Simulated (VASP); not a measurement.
AlFe: single point with PBEsol+D4

AlFe:

```
Fe Al
1.0
     2.82922    0.00000    0.00000
     0.00000    2.82922    0.00000
     0.00000    0.00000    2.82922
Fe Al
1 1
Direct
  0.50000 0.50000 0.50000
  0.00000 0.00000 0.00000
```

```json
{
  "Program": "VASP 6.6.1",
  "Task": "single point",
  "Functional": "PBEsol",
  "Dispersion": "D4",
  "Potentials or basis": "VASP PAW PBE potentials, release 64 (Fe, Al)",
  "Cutoff": "520 eV",
  "k mesh": "9 × 9 × 9",
  "Occupations": "fermi-dirac, width 0.05 eV",
  "Spin": "collinear spin, ferromagnetic start",
  "Starting moments": "[3.0, 0.0] μB",
  "Dipole correction": "no",
  "Further INCAR settings": "ALGO = Normal; EDIFF = 1e-06; NBANDS = 16"
}
```

The pressure is 0.2 GPa and the net moment is 0.58 μB per cell. The site moments are Fe +0.61; Al -0.02 μB. The valence electrons inside the program's atomic spheres are Fe 7.53; Al 0.86. The dispersion energy per atom is -0.242 eV.

Levels at points of the mesh, in eV from the Fermi level:
Spin up:
| k point | band 2 | band 3 | band 4 | band 5 | band 6 | band 7 | band 8 | band 9 | band 10 | band 11 |
| --- | --- | --- | --- | --- | --- | --- | --- | --- | --- | --- |
| (0.00, 0.00, 0.00) | -2.61 | -2.61 | -0.24 | -0.24 | -0.24 | 6.69 | 6.69 | 6.69 | 9.64 | 9.64 |
Spin down:
```tsv
k point	band 1	band 2	band 3	band 4	band 5	band 6	band 7	band 8	band 9	band 10
(0.00, 0.00, 0.00)	-10.62	-2.32	-2.32	0.46	0.46	0.46	6.73	6.73	6.73	9.71
```

Wall time 9.6 s on 1 thread of Intel Xeon 8481C (shared host), peak memory 0.16 GiB.

Caveat: the PAW data sets were made with another functional, which shifts forces and pressure a little.
